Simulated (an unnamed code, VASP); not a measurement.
**Two plane-wave programs on Lu2SiNF2**

File INCAR:

```
SYSTEM = Lu2SiNF2
PREC = Accurate
ENCUT = 600
EDIFF = 1E-7
ISMEAR = 0
SIGMA = 0.1
LREAL = .False.
LASPH = .True.
NELM = 60
ALGO = Normal
ISIF = 3
LWAVE = .False.
LCHARG = .False.
GGA = PE
IBRION = 2
NSW = 90
EDIFFG = -0.04
```

The input KPOINTS:

```
regular mesh
0
Gamma
  4 4 4
  0 0 0
```

Contents of POSCAR:

```
Lu2SiNF2
1.0
    3.9534587900      0.0000000000      0.0000000000
    0.0000000000      3.9534587900      0.0000000000
    0.0000000000      0.0000000000      6.5982402300
Lu Si N F
2 1 1 2
Direct
    0.5000000000      0.0000000000      0.3182089900
    0.0000000000      0.5000000000      0.6817910100
    0.0000000000      0.0000000000      0.0000000000
    0.5000000000      0.5000000000      0.0000000000
    0.5000000000      0.0000000000      0.8291289800
    0.0000000000      0.5000000000      0.1708710200
```

Input for the unnamed code:

```yaml
crystal:
  lattice:
    - [3.95345879, 0.0, 0.0]
    - [0.0, 3.95345879, 0.0]
    - [0.0, 0.0, 6.59824023]
  atoms:
    - { symbol: Lu, position: [0.5, 0.0, 0.31820899] }
    - { symbol: Lu, position: [0.0, 0.5, 0.68179101] }
    - { symbol: Si, position: [0.0, 0.0, 0.0] }
    - { symbol: "N", position: [0.5, 0.5, 0.0] }
    - { symbol: F, position: [0.5, 0.0, 0.82912898] }
    - { symbol: F, position: [0.0, 0.5, 0.17087102] }
basis:
  ecutwfc: 420
kpoints:
  mp_grid: { grid: [4, 4, 4] }
hamiltonian:
  xc: pbe
scf:
  occupations: { method: gaussian, width: 0.1 }
  lower_state_search: "off"
output:
  forces: true
  stress: true
  eigenvalues: true
relax:
  adjacent_minimum: "off"
  f_tol: 0.04
  max_steps: 70
  cell: { stress_tol: 0.4 }
```

Change from the starting cell: species swapped into the Nd2FeSi2Ru type (P-4m2, No. 115).

Alike in both runs: task relaxation of cell and atoms; functional PBE; k mesh 4 × 4 × 4; occupations gaussian, width 0.1 eV; no spin polarisation.

|  | VASP | unnamed code |
| --- | --- | --- |
| version | VASP 6.6.1 | unnamed code |
| potentials or method | VASP PAW PBE potentials, release 64 (Lu, Si, N, F), cutoff 600 eV | scalar-relativistic, plane waves, PAW |
| valence electrons in the cell | 73 | 73 |

|  | VASP | unnamed code | unnamed code less VASP |
| --- | --- | --- | --- |
| gap on the k mesh at the Fermi level, each at its own relaxed structure (eV) | none | none | - |
| relaxed volume (Å³/atom) | 13.67 | 13.63 | -0.041 |
| relaxed cell length with the largest relative difference (Å) | 3.261 | 3.256 | -0.0044 |

A gap of «none» marks a metal or a gap that the smearing closes.

The k mesh is coarse, so the values compare programs but aren't converged. Spin-orbit coupling is off throughout. Noted on VASP's run: the volume moved by over 15 %.

Time and hardware:

- unnamed code: 119 s of wall time on 1 thread of an Intel Xeon 6975P-C (Granite Rapids), started by `dft run input.yaml --threads 1 --pin off --max-ram 2560MiB --backend cpu --events-out ev --progress --plain --runs-dir out`.

Each run was timed once on a shared host, so it is rough. The unnamed code's time covers its whole relaxation, of 20 steps. The unnamed code was a development build. These times show the scale of the cost.
